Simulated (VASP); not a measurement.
# BAs (P1) in VASP: relaxation of cell and atoms with PBE

Aim: the relaxation of cell and atoms of BAs with PBE.

Program: VASP 6.6.1. These are calculated values, not measurements. Logs are shortened: lines on timing, memory, paths and dates and some standing lists are left out, and cuts for length are marked.

## 1. The cell of the first run

The typed cell holds 8 atoms: a = 3.473 Å, b = 5.825 Å, c = 5.873 Å, α = 109.55°, β = 91.75°, γ = 88.58°.

## 2. Relaxation of cell and atoms, PBE

File INCAR:

```
SYSTEM = BAs
ALGO = Normal
EDIFF = 1E-6
EDIFFG = -0.025
ENCUT = 600
GGA = PE
IBRION = 2
ISIF = 3
ISMEAR = 0
LASPH = .True.
LCHARG = .False.
LREAL = .False.
LWAVE = .False.
NELM = 80
NSW = 80
PREC = Accurate
SIGMA = 0.1
```

File KPOINTS:

```
k-points
0
Gamma
  4 4 4
  0 0 0
```

File POSCAR:

```
BAs
1.0
    0.0579358535      2.4495855925      2.4617861487
    4.7628306726      2.4229487702     -2.3192776194
   -4.7916153309      2.3358617215     -2.4639339847
B As
4 4
Direct
    0.0035159143     -0.0102102385      0.9929501396
    0.4939414963      0.4839187061      0.0072095915
    0.5118596780      1.0107125719      0.4961652686
   -0.0057605639      0.4826339119      0.5048616796
    0.5163246348      0.1391894383      0.8792430582
    0.0061925397      0.6338098385      0.8572723742
   -0.0199927591      0.1062076267      0.3678587249
    0.4939190598      0.6537381451      0.3944391634
```

Potentials or basis: VASP PAW PBE potentials, release 64 (B, As).

Run with:

```
$ cat potpaw_PBE.64/B/POTCAR potpaw_PBE.64/As/POTCAR > POTCAR
$ mpirun -np 1 vasp_std > vasp.out
```

OUTCAR:

```text
SYSTEM = BAs
   EDIFF = 1E-6
   EDIFFG = -0.025
   ENCUT = 600
   GGA = PE
   IBRION = 2
   ISIF = 3
   ISMEAR = 0
   LASPH = .True.
   LREAL = .False.
   NELM = 80
   NSW = 80
   PREC = Accurate

 ion  position               nearest neighbor table
   1  0.004  0.990  0.993-   6 1.96   5 2.08   7 2.08   5 2.22
   2  0.494  0.484  0.007-   5 1.89   8 2.16   6 2.18   6 2.32
   3  0.512  0.011  0.496-   8 1.96   7 1.98   7 2.11   5 2.12
   4  0.994  0.483  0.505-   6 1.96   7 2.07   8 2.17   8 2.24
   5  0.516  0.139  0.879-   2 1.89   1 2.08   3 2.12   1 2.22
   6  0.006  0.634  0.857-   1 1.96   4 1.96   2 2.18   2 2.32
   7  0.980  0.106  0.368-   3 1.98   4 2.07   1 2.08   3 2.11
   8  0.494  0.654  0.394-   3 1.96   2 2.16   4 2.17   4 2.24

  LATTYP: Found a triclinic cell.
 ALAT       =     5.8725461379
 B/A-ratio  =     1.1489585322
 C/A-ratio  =     0.5914569452
 COS(alpha) =     0.0051117503
 COS(beta)  =     0.0304641741
 COS(gamma) =     0.5814512286

  Lattice vectors:

 A1 = (  -4.7916153309,   2.3358617215,  -2.4639339847)
 A2 = (  -0.0287846583,   4.7588104917,  -4.7832116041)
 A3 = (  -0.0579358535,  -2.4495855925,  -2.4617861487)

Analysis of symmetry for initial positions (statically):
=====================================================================
 Subroutine PRICEL returns:
 Original cell was already a primitive cell.

 Routine SETGRP: Setting up the symmetry group for a
 triclinic supercell.

 Subroutine GETGRP returns: Found  1 space group operations
 (whereof  1 operations were pure point group operations)
 out of a pool of  2 trial point group operations.

The static configuration has the point symmetry C_1 .

Analysis of symmetry for dynamics (positions and initial velocities):
=====================================================================
 Subroutine PRICEL returns:
 Original cell was already a primitive cell.

 Routine SETGRP: Setting up the symmetry group for a
 triclinic supercell.

 Subroutine GETGRP returns: Found  1 space group operations
 (whereof  1 operations were pure point group operations)
 out of a pool of  2 trial point group operations.

The dynamic configuration has the point symmetry C_1 .

 Subroutine INISYM returns: Found  1 space group operations
 (whereof  1 operations are pure point group operations),
[... 121 lines left out ...]
   EMIN   =  10.00;   EMAX   =-10.00  energy-range for DOS
   EFERMI =   0.00;   METHOD = LEGACY
   ISMEAR =     0;   SIGMA  =   0.10  broadening in eV -4-tet -1-fermi 0-gaus
   EFERMI_NEDOS =   21; number of points for ismear=-14 and -15
   IALGO  =     38    algorithm
   IMIX   =      4    mixing-type and parameters
     AMIX     =   0.40;   BMIX     =  1.00
     AMIX_MAG =   1.60;   BMIX_MAG =  1.00
  volume/ion in A,a.u.               =      13.99        94.40
  Fermi-wavevector in a.u.,A,eV,Ry     =   1.078550  2.038163 15.827242  1.163269
  Thomas-Fermi vector in A             =   2.214491
   LORBIT       =      0    0 simple, 1 ext, 2 COOP (PROOUT), +10 PAW based schemes
   GGA     = PE    functional components
   LHFCALC =     F    Hartree Fock is set to
   AEXX    =    0.0000 exact exchange contribution
   IVDW    =     0    specifies the selected vdW correction
   LEPSILON=     F    determine dielectric tensor
   LRPA    =     F    only Hartree local field effects (RPA)
 conjugate gradient relaxation of ions
 non-spin polarized calculation
 Gauss-broadening in eV      SIGMA  =   0.10
  energy-cutoff  :      600.00
  volume of cell :      111.91
 maximum number of plane-waves:      3762
   NGX = 13   NGY = 23   NGZ = 23

--------------------------------------- Ionic step        1  -------------------------------------------

 number of electron      32.0000000 magnetization

 Free energy of the ion-electron system (eV)
  ---------------------------------------------------
  ext. energy  EPLUGINS =         0.00000000
  ---------------------------------------------------
  free energy    TOTEN  =       -44.17458410 eV

  energy without entropy =      -44.17338660  energy(sigma->0) =      -44.17398535

------------------------ aborting loop because EDIFF is reached ----------------------------------------

  FORCE on cell =-STRESS in cart. coord.  units (eV):
  Direction    XX          YY          ZZ          XY          YZ          ZX
  --------------------------------------------------------------------------------------
  -------------------------------------------------------------------------------------
  Total        2.4972024      1.9994902      1.5707869      0.6969178     -4.5818566     -3.6424826
  in kB       35.7528242     28.6270043     22.4891936      9.9778778    -65.5991343    -52.1499745
  external PRESSURE =      28.9563407 kB  Pullay stress =       0.0000000 kB
[... 107 lines left out ...]
  FREE ENERGIE OF THE ION-ELECTRON SYSTEM (eV)
  ---------------------------------------------------
  free  energy   TOTEN  =       -45.3284724626 eV

  energy  without entropy=      -45.3284724626  energy(sigma->0) =      -45.32847246

[... ionic steps 4 to 14 ...]

--------------------------------------- Ionic step       15  -------------------------------------------

 number of electron      31.9999996 magnetization

------------------------ aborting loop because EDIFF is reached ----------------------------------------
[... 79 lines left out ...]
--------------------------------------- Ionic step       17  -------------------------------------------

 number of electron      31.9999995 magnetization

 Free energy of the ion-electron system (eV)
  ---------------------------------------------------
  ext. energy  EPLUGINS =         0.00000000
  ---------------------------------------------------
  free energy    TOTEN  =       -45.53635669 eV

  energy without entropy =      -45.53635669  energy(sigma->0) =      -45.53635669

 E-fermi :   6.3493     XC(G=0): -10.4703

 val. band max:        5.8813987961   @ k =   0.0000   0.0000   0.0000
 cond. band min:       7.0267948296   @ k =   0.0000  -0.2500   0.2500
 fundamental gap:      1.1453960336
 Fermi energy:         6.3493053447

 k-point     1 :       0.0000    0.0000    0.0000
  band No.  band energies     occupation
      1      -9.3182      2.00000
      2      -6.5244      2.00000
      3      -6.5214      2.00000
      4      -5.2392      2.00000
      5      -2.7471      2.00000
      6      -2.7450      2.00000
[... 565 lines left out ...]
     20       8.8178      0.00000
     21      10.4434      0.00000

 [... further k-points ...]
[... 5 lines left out ...]
  --------------------------------------------------------------------------------------
  -------------------------------------------------------------------------------------
  Total        0.0027551     -0.0257519     -0.0368510      0.0386550     -0.0132575     -0.0068674
  in kB        0.0394744     -0.3689670     -0.5279931      0.5538411     -0.1899511     -0.0983951
  external PRESSURE =      -0.2858286 kB  Pullay stress =       0.0000000 kB
[... 23 lines left out ...]
  FREE ENERGIE OF THE ION-ELECTRON SYSTEM (eV)
  ---------------------------------------------------
  free  energy   TOTEN  =       -45.5363566927 eV

  energy  without entropy=      -45.5363566927  energy(sigma->0) =      -45.53635669

 reached required accuracy - stopping structural energy minimisation
```

It took 10 min on 1 thread of Intel Xeon Platinum 8375C at 2.90GHz (Ice Lake), shared host; peak memory 0.3 GiB.

What came out:

```yaml
Free_energy: -45.5364 eV
Relaxed_volume: 13.98 Å³/atom
Relaxed_cell: a = 3.420 Å, b = 5.887 Å, c = 5.888 Å, α = 109.37°, β = 89.99°, γ = 90.01°
Space_group_after_relaxing_to_0.05_Å: F-43m (No. 216)
Energy_gained_by_relaxing: 170.2 meV/atom
Ionic_steps: 17
Pressure_after_relaxing: 0.0 GPa
Largest_force_after_relaxing: 0.021 eV/Å
Band_gap_on_the_k_mesh: 1.15 eV, indirect (least direct gap 1.34 eV)
```

Forces on the atoms (eV/Å):
```
B   -0.001 -0.016  0.006
B    0.001  0.004 -0.014
B   -0.002  0.009 -0.013
B    0.003  0.012 -0.003
As   0.001  0.001  0.004
As   0.004  0.002  0.006
As  -0.004  0.004  0.001
As  -0.002 -0.016  0.014
```

Stress tensor (GPa, compression positive):
```
 0.00  0.06 -0.01
 0.06 -0.04 -0.02
-0.01 -0.02 -0.05
```

Step by step:
```tsv
step	energy change (eV)	largest force (eV/Å)	pressure (GPa)	volume (Å³)
1	0.0000	4.1984	2.90	111.91
2	-0.8181	1.8595	-2.90	115.91
3	-1.1539	1.0626	-2.64	114.40
4	-1.2970	0.7288	0.72	111.26
5	-1.3134	0.4876	-0.23	112.00
6	-1.3393	0.2996	0.27	111.56
7	-1.3394	0.2889	0.26	111.57
8	-1.3519	0.2008	0.06	111.74
9	-1.3544	0.2497	-0.07	111.86
10	-1.3602	0.0815	-0.06	111.85
11	-1.3604	0.0836	-0.06	111.85
12	-1.3610	0.0540	0.05	111.76
13	-1.3610	0.0456	0.03	111.77
14	-1.3614	0.0320	0.01	111.79
15	-1.3614	0.0564	0.00	111.80
16	-1.3617	0.0341	-0.01	111.81
17	-1.3618	0.0213	-0.03	111.82
```

Final structure:
```xyz
8
Lattice="-0.0002 2.4183 2.4182 4.8034 2.4055 -2.4067 -4.8041 2.4070 -2.4068" Properties=species:S:1:pos:R:3 pbc="T T T"
B    -4.8024    2.4083   -2.4068
B    -2.4016    4.8189   -2.4004
B    -2.4003    2.4119    0.0064
B     0.0003    4.8238    0.0107
As   -3.6044    3.6161   -1.1971
As   -1.2033    3.6100   -3.6104
As   -1.2024    3.6214    1.2148
As    1.1988    3.6152   -1.1986
```

Levels at points of the mesh, in eV from the valence-band top:
| k point | band 13 | band 14 | band 15 | band 16 | band 17 | band 18 | band 19 | band 20 |
| --- | --- | --- | --- | --- | --- | --- | --- | --- |
| (0.00, 0.00, 0.00) | -1.79 | -0.06 | -0.02 | 0.00 | 1.34 | 1.45 | 2.48 | 2.48 |
| (0.50, 0.00, 0.00) | -4.97 | -4.97 | -1.95 | -1.95 | 3.44 | 3.44 | 5.24 | 5.24 |
| (0.00, 0.50, 0.00) | -1.19 | -1.19 | -1.13 | -1.13 | 2.28 | 2.28 | 2.87 | 2.87 |
| (0.50, 0.50, 0.00) | -3.11 | -3.11 | -3.10 | -3.10 | 2.38 | 2.38 | 2.38 | 2.38 |
| (0.00, 0.00, 0.50) | -1.19 | -1.19 | -1.13 | -1.13 | 2.28 | 2.28 | 2.87 | 2.87 |
| (0.50, 0.00, 0.50) | -3.11 | -3.11 | -3.10 | -3.10 | 2.38 | 2.38 | 2.38 | 2.38 |
| (0.00, 0.50, 0.50) | -2.64 | -2.64 | -2.00 | -2.00 | 1.60 | 1.60 | 3.35 | 3.35 |
| (0.50, 0.50, 0.50) | -1.81 | -1.80 | -1.77 | -1.77 | 1.45 | 1.45 | 1.45 | 1.45 |

Caveat: the k points lie up to 0.46 Å⁻¹ apart in the final cell.
